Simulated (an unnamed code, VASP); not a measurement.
**Rh in VASP and in the unnamed code**

INCAR

```
SYSTEM = Rh
PREC     = Accurate       ! precision mode
ENCUT    = 520            ! plane-wave cutoff, eV
EDIFF    = 1E-7           ! SCF threshold, eV
ISMEAR   = -1             ! smearing method
SIGMA    = 0.1            ! smearing width, eV
LREAL    = .False.        ! projectors in reciprocal space
LASPH    = .True.         ! aspherical terms in the spheres
NELM     = 100            ! most SCF steps
ALGO     = Normal         ! electronic algorithm
ISIF     = 2              ! what is computed and relaxed
LWAVE    = .False.        ! write WAVECAR
LCHARG   = .False.        ! write CHGCAR
LDIPOL   = .True.       
IDIPOL   = 3            
DIPOL    = 0.5 0.5 0.500
GGA      = PE             ! functional
NBANDS   = 62             ! bands
```

KPOINTS

```
regular mesh
0
Gamma
  12 9 1
  0 0 0
```

The input POSCAR:

```
Rh
1.0
    2.7095956933      0.0000000000      0.0000000000
    0.0000000000      3.8319469780      0.0000000000
    0.0000000000      0.0000000000     24.1288000000
Rh
7
Direct
    0.0000000000      0.0000000000      0.3315542613
    0.5000000000      0.5000000000      0.3877028409
    0.0000000000      0.0000000000      0.4438514204
    0.5000000000      0.5000000000      0.5000000000
    0.0000000000      0.0000000000      0.5561485796
    0.5000000000      0.5000000000      0.6122971591
    0.0000000000      0.0000000000      0.6684457387
```

Input for the unnamed code:

```yaml
crystal:
  lattice:
    - [2.7095956933, 0.0, 0.0]
    - [0.0, 3.831946978, 0.0]
    - [0.0, 0.0, 24.1288]
  atoms:
    - { symbol: Rh, position: [0.0, 0.0, 0.3315542613] }
    - { symbol: Rh, position: [0.5, 0.5, 0.3877028409] }
    - { symbol: Rh, position: [0.0, 0.0, 0.4438514204] }
    - { symbol: Rh, position: [0.5, 0.5, 0.5] }
    - { symbol: Rh, position: [0.0, 0.0, 0.5561485796] }
    - { symbol: Rh, position: [0.5, 0.5, 0.6122971591] }
    - { symbol: Rh, position: [0.0, 0.0, 0.6684457387] }
kpoints:
  mp_grid: { grid: [12, 9, 1] }
scf:
  occupations: { method: fermi_dirac, width: 0.1 }
hamiltonian:
  xc: pbe
  pseudopotentials: { kind: paw }
output:
  forces: true
  stress: true
  eigenvalues: true
  populations: true
efield:
  axis: 3
  amplitude: 0
  dipole_correction: true
```

Alike in both runs: task single point; functional PBE; k mesh 12 × 9 × 1; occupations fermi-dirac, width 0.1 eV; no spin polarisation.

```csv
,VASP,unnamed code
version,VASP 6.6.1,unnamed code
potentials or method,"VASP PAW PBE potentials, release 64 (Rh_pv)","PAW with the unnamed code's default frozen-core files, scalar-relativistic"
plane-wave cutoff (eV),520,420
valence electrons in the cell,105,119
```

The unnamed code gave:

- rms of the force components (eV/Å): 0.340

**Question.** What did VASP give for the same quantities?

**Answer.** rms of the force components (eV/Å): 0.341.

Atom by atom the forces differ by 0.002 eV/Å (rms over components). The functional is the same, so the differences come from potentials, cutoffs and numerics. VASP's potentials hold 105 valence electrons a cell and the unnamed code's 119, so a difference there can come from the potentials and not from the codes.

Run times:

- unnamed code: 16 s of wall time on 3 threads of an Intel Xeon Platinum 8375C (Ice Lake), started by `dft run input.yaml --threads 3 --pin off --max-ram 8192MiB --backend cpu --events-out ev --progress --plain --runs-dir out`.

Each run was timed once on a host shared with other jobs, which can slow it. A time includes anything else that the run computed. The unnamed code was a development build.
